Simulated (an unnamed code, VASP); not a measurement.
# One calculation of C, two programs

```
CELL_PARAMETERS angstrom
2.45625 0.00000 0.00000
-1.22812 2.12717 0.00000
0.00000 0.00000 29.49188
ATOMIC_POSITIONS crystal
C 0.66667 0.33333 0.99837
C 0.66667 0.33333 0.49837
C 0.66667 0.33333 0.73279
C 0.66667 0.33333 0.23279
C 0.00000 0.00000 0.61584
C 0.33333 0.66667 0.23279
C 0.00000 0.00000 0.11584
C 0.66667 0.33333 0.61584
C 0.33333 0.66667 0.73279
C 0.33333 0.66667 0.11584
C 0.33333 0.66667 0.49837
C 0.33333 0.66667 0.99837
```

Alike in both runs: task relaxation of cell and atoms; functional PBEsol; k mesh 18 × 18 × 2; occupations gaussian, width 0.1 eV; no spin polarisation.

|  | VASP | unnamed code |
| --- | --- | --- |
| version | VASP 6.6.1 | unnamed code |
| potentials or method | VASP PAW PBE potentials, release 64 (C) | scalar-relativistic, plane waves, PAW |
| plane-wave cutoff (eV) | 600 | 420 |
| valence electrons in the cell | 48 | 48 |

|  | VASP | unnamed code | unnamed code less VASP |
| --- | --- | --- | --- |
| gap on the k mesh at the Fermi level, each at its own relaxed structure (eV) | none | none | - |
| relaxed volume (Å³/atom) | 13.07 | 12.77 | -0.304 |
| relaxed length of the cell vector where the two differ most in proportion (Å) | 29.931 | 29.261 | -0.6695 |

VASP's potentials were made for PBE, not for PBEsol. A gap of «none» marks a metal or a gap that the smearing closes.
